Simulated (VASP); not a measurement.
Write the native input for VASP 6.6.1 that does the following.

* Task: single point
* Functional: LDA
* Potentials or basis: VASP PAW LDA potentials, release 64 (In_d, Sb)
* Cutoff: 500 eV
* k mesh: 10 × 10 × 10
* Occupations: gaussian, width 0.1 eV
* Spin: no spin polarisation
* Dipole correction: no
* Further INCAR settings: ALGO = Normal; EDIFF = 1e-06; NBANDS = 16

The structure of InSb lies in POSCAR:

```
InSb
1.0
    0.0000000000      3.2251371366      3.2251371366
    3.2251371366      0.0000000000      3.2251371366
    3.2251371366      3.2251371366      0.0000000000
In Sb
1 1
Direct
    0.0000000000      0.0000000000      0.0000000000
    0.2500000000      0.2500000000      0.2500000000
```

One way to write it, as run:

INCAR

```
SYSTEM = InSb
ALGO = Normal
EDIFF = 1E-6
ENCUT = 500
GGA_COMPAT = .False.
ISIF = 2
ISMEAR = 0
LASPH = .True.
LCHARG = .True.
LELF = .True.
LREAL = .False.
LVHAR = .True.
LWAVE = .False.
NBANDS = 16
NELM = 120
PREC = Accurate
SIGMA = 0.1
```

KPOINTS

```
k-points
0
Gamma
  10 10 10
  0 0 0
```

Potentials or basis: VASP PAW LDA potentials, release 64 (In_d, Sb).

Run with:

```console
$ cat potpaw_LDA.64/In_d/POTCAR potpaw_LDA.64/Sb/POTCAR > POTCAR
$ mpirun -np 1 vasp_std > vasp.out
```

Results of the run:

The pressure is 0.1 GPa and the band gap on the k mesh is zero (filled and empty bands touch).

Caveat: semilocal functionals underestimate gaps, and a narrow one can read as zero; spin-orbit coupling is left out, which moves the levels of the heavy elements.

Wall time 48 s on 1 thread of Intel Xeon 8481C, on a shared host, peak memory 0.2 GiB.
